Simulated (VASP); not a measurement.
A run of VASP 6.6.1 is set up as follows.

INCAR

```
SYSTEM = AlAs
PREC     = Accurate       ! precision mode
ENCUT    = 400            ! plane-wave cutoff, eV
EDIFF    = 1E-6           ! SCF threshold, eV
ISMEAR   = 0              ! smearing method
SIGMA    = 0.05           ! smearing width, eV
LREAL    = .False.        ! projectors in reciprocal space
LASPH    = .True.         ! aspherical terms in the spheres
NELM     = 120            ! most SCF steps
ALGO     = Normal         ! electronic algorithm
ISIF     = 2              ! what is computed and relaxed
LWAVE    = .False.        ! write WAVECAR
LCHARG   = .False.        ! write CHGCAR
LDIPOL   = .True.       
IDIPOL   = 3            
DIPOL    = 0.5 0.5 0.372
GGA      = PE             ! functional
IVDW     = 12             ! dispersion correction
NBANDS   = 16             ! bands
GGA_COMPAT= .False.      
NELMDL   = -8
```

The input KPOINTS:

```
Automatic mesh
0
Gamma
  9 9 1
  0 0 0
```

The input POSCAR:

```
AlAs
1.0
    4.0381638309      0.0000000000      0.0000000000
   -2.0190819154      3.4971524622      0.0000000000
    0.0000000000      0.0000000000     18.4172773539
Al As
2 2
Direct
    0.3333333333      0.6666666667      0.2692384212
    1.1111111111      0.5555555556      0.4988401476
    0.6666666667      0.3333333333      0.2443357894
    0.7777777778      0.8888888889      0.4739375158
```

Potentials or basis: VASP PAW PBE potentials, release 64 (Al, As).

Command:

```sh
$ cat potpaw_PBE.64/Al/POTCAR potpaw_PBE.64/As/POTCAR > POTCAR
$ mpirun -np 1 vasp_std > vasp.out
```

Problem. Predict the largest force.

Solution. 0.143 eV/Å.

Problem. Estimate the band gap on the k mesh.

Solution. 0.99 eV (least direct gap 1.13 eV).

Forces in eV/Å, atoms in the order of the input:
```
Al   0.034  0.020  0.137
Al  -0.022 -0.013 -0.031
As  -0.016 -0.009  0.013
As   0.004  0.002 -0.119
```

Caveat: the cell differs from its parent crystal (layers slid over each other).

Cost: the PBE+D3(BJ) single point behind this (4 atoms in its input) took 66 s on one MPI rank of Intel Xeon 8481C. The host was shared with other jobs, which can slow a run.
